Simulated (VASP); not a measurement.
# B12BrN11 (a cell with a defect): single point with PBEsol

System: B12BrN11 (a cell with a defect).

```
CELL_PARAMETERS angstrom
0.00000 3.60580 3.60580
3.60580 0.00000 3.60580
5.40869 5.40869 0.00000
ATOMIC_POSITIONS crystal
B 0.00414 0.00374 0.99526
B 0.00117 0.00064 0.67005
B 0.47916 0.47849 0.31647
B 0.00498 0.00441 0.32603
B 0.50643 0.50608 0.99131
B 0.46865 0.46816 0.72678
B 0.99352 0.49673 0.00440
B 0.48901 0.05861 0.31159
B 0.00057 0.49572 0.66882
B 0.49721 0.99300 0.00443
B 0.05912 0.48851 0.31157
B 0.49625 0.99999 0.66885
N 0.12691 0.12643 0.08196
N 0.12893 0.12844 0.74800
N 0.13301 0.13253 0.41012
N 0.62271 0.62219 0.08277
N 0.62840 0.62789 0.75168
N 0.13357 0.62926 0.07534
N 0.62913 0.12541 0.41432
N 0.11657 0.62648 0.75769
N 0.62965 0.13317 0.07535
N 0.12607 0.62849 0.41429
N 0.62694 0.11604 0.75774
Br 0.61878 0.61826 0.42549
```

- Program: VASP 6.6.1
- Task: single point
- Functional: PBEsol
- Potentials or basis: VASP PAW PBE potentials, release 64 (B, N, Br)
- Cutoff: 520 eV
- k mesh: 1 × 1 × 1, shifted
- Occupations: fermi-dirac, width 0.05 eV
- Spin: no spin polarisation
- Dipole correction: no
- Charge: 2
- Further INCAR settings: ALGO = Normal; EDIFF = 1e-06; NBANDS = 67; ISYM = 0; NELECT = 96.0

```yaml
Largest_force: 0.033 eV/Å
```

Forces in eV/Å, atoms in the order of the input:
```
B    0.006  0.008 -0.003
B   -0.002 -0.009  0.004
B    0.004  0.000 -0.003
B    0.007  0.010 -0.019
B   -0.002  0.009 -0.006
B    0.005  0.009 -0.005
B    0.003 -0.001  0.004
B   -0.006  0.018  0.004
B    0.008 -0.009  0.011
B    0.000  0.000  0.005
B    0.020 -0.006  0.005
B   -0.004  0.005  0.014
N   -0.004 -0.003  0.005
N   -0.005 -0.001 -0.005
N   -0.002  0.004 -0.032
N   -0.005 -0.007  0.008
N   -0.006 -0.004  0.006
N   -0.005 -0.012  0.001
N    0.007  0.014 -0.004
N   -0.009 -0.016 -0.001
N   -0.014 -0.002  0.001
N    0.024  0.002 -0.003
N   -0.019 -0.009  0.005
Br  -0.001 -0.001  0.009
```

Levels at points of the mesh, in eV from the Fermi level:
| k point | band 46 | band 47 | band 48 | band 49 | band 50 | band 51 |
| --- | --- | --- | --- | --- | --- | --- |
| (0.25, 0.25, 0.25) | -2.32 | -1.47 | -1.21 | 3.16 | 4.59 | 5.56 |

It took 51 s on 1 thread of Intel(R) Xeon(R) Processor (Emerald Rapids), with other jobs on the host, peak memory 0.28 GiB.

Caveat: the k points lie up to 1.51 Å⁻¹ apart, too coarse for converged energies, forces and pressures; the cell carries a net charge on a neutralising background, which shifts energy and pressure; the cell is charged against a uniform background, so pressure and absolute levels hang on convention; the PAW data sets were made with another functional, which shifts forces and pressure a little.
